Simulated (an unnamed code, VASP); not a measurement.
HfC in VASP and in the unnamed code

Contents of INCAR:

```
PREC = Accurate
ENCUT = 600
EDIFF = 1E-7
ISMEAR = -1
SIGMA = 0.08
LREAL = False
LASPH = True
NELM = 80
ALGO = Normal
ISIF = 3
LWAVE = False
LCHARG = False
IBRION = 2
NSW = 60
EDIFFG = -0.005
```

File KPOINTS:

```
regular mesh
0
Gamma
  17 17 17
```

The input POSCAR:

```
HfC
1.0
    0.0000000000      2.1586006647      2.1586006647
    2.1586006647      0.0000000000      2.1586006647
    2.1586006647      2.1586006647      0.0000000000
Hf C
1 1
Direct
    0.0000000000      0.0000000000      0.0000000000
    0.5000000000      0.5000000000      0.5000000000
```

Input for the unnamed code:

```yaml
crystal:
  lattice:
    - [0.0, 2.1586006647, 2.1586006647]
    - [2.1586006647, 0.0, 2.1586006647]
    - [2.1586006647, 2.1586006647, 0.0]
  atoms:
    - { symbol: Hf, position: [0.0, 0.0, 0.0] }
    - { symbol: C, position: [0.5, 0.5, 0.5] }
kpoints:
  mp_grid: { grid: [17, 17, 17] }
scf:
  occupations: { method: fermi_dirac, width: 0.08 }
  eigensolver: { kind: davidson }
hamiltonian:
  xc: lda
  pseudopotentials: { kind: paw }
output:
  forces: true
  stress: true
relax:
  f_tol: 0.005
  max_steps: 40
  cell: {}
```

Alike in both runs: task relaxation of cell and atoms; functional LDA; k mesh 17 × 17 × 17; occupations fermi-dirac, width 0.08 eV; no spin polarisation.

|  | VASP | unnamed code |
| --- | --- | --- |
| version | VASP 6.6.1 | unnamed code |
| potentials or method | VASP PAW LDA potentials, release 64 (Hf_pv, C) | PAW with the unnamed code's default frozen-core files, scalar-relativistic |
| plane-wave cutoff (eV) | 600 | 420 |
| valence electrons in the cell | 14 | 30 |

```tsv
	VASP	unnamed code	unnamed code less VASP
relaxed volume (Å³/atom)	11.98	11.95	-0.029
relaxed cell length with the largest relative difference (Å)	3.236	3.233	-0.0026
```

LDA's correlation is that of Perdew and Zunger in VASP and of Perdew and Wang (1992) in the unnamed code. VASP's potentials hold 14 valence electrons a cell and the unnamed code's 30, so a difference there can come from the potentials and not from the codes.

Spin-orbit coupling is off throughout. Noted on VASP's run: the volume moved by over 15 %.

How long it took:

|  | VASP | unnamed code |
| --- | --- | --- |
| wall time | not given | 40 s |
| run on | 1 core | 1 thread |
| processor | Intel Xeon 8259CL | Intel Xeon Platinum 8488C (Sapphire Rapids) |
| launch command | `mpirun -np 1 vasp_std > vasp.out` | `dft run input.yaml --threads 1 --pin off --max-ram 2048MiB --backend cpu --events-out ev --progress --plain --runs-dir out` |

Each time is that of a single run on a shared host, so it is rough. The unnamed code's time covers its whole relaxation, of 8 steps. The unnamed code was a development build. These times show the scale of the cost.
